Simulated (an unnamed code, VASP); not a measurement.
## One calculation of MgSe, two programs

```xyz
2
Lattice="3.4442 0.0000 0.0000 0.0000 3.4442 0.0000 0.0000 0.0000 3.4442" Properties=species:S:1:pos:R:3 pbc="T T T"
Mg    0.0000    0.0000    0.0000
Se    1.7221    1.7221    1.7221
```

Alike in both runs: task single point; functional LDA; k mesh 12 × 12 × 12; occupations fermi-dirac, width 0.15 eV; no spin polarisation.

|  | VASP | unnamed code |
| --- | --- | --- |
| version | VASP 6.6.1 | unnamed code |
| potentials or method | VASP PAW LDA potentials, release 64 (Mg, Se), cutoff 600 eV | scalar-relativistic, plane waves, PAW |
| valence electrons in the cell | 8 | 26 |

VASP gave:

```
gap on the k mesh at the Fermi level (eV) : none
pressure (GPa)                            : -3.9
```

Task: Estimate the unnamed code's values.

Result: gap on the k mesh at the Fermi level (eV): none; pressure (GPa): -3.6.

LDA's correlation is that of Perdew and Zunger in VASP and of Perdew and Wang (1992) in the unnamed code. A gap of «none» marks a metal or a gap that the smearing closes. VASP's potentials hold 8 valence electrons a cell and the unnamed code's 26, so a difference there can come from the potentials and not from the codes.

How long it took:

|  | VASP | unnamed code |
| --- | --- | --- |
| wall time | not given | 4.4 s |
| run on | 1 core | 1 thread |
| processor | Intel Xeon Platinum 8259CL (Skylake/Cascade Lake) | not recorded |
| launch command | `mpirun -np 1 vasp_std > vasp.out` | `dft run input.yaml --threads 1 --pin off --max-ram 1228MiB --backend cpu --events-out ev --progress --plain --runs-dir out` |

Each time is that of a single run on a shared host, so it is rough. A time includes anything else that the run computed. The unnamed code was a development build.
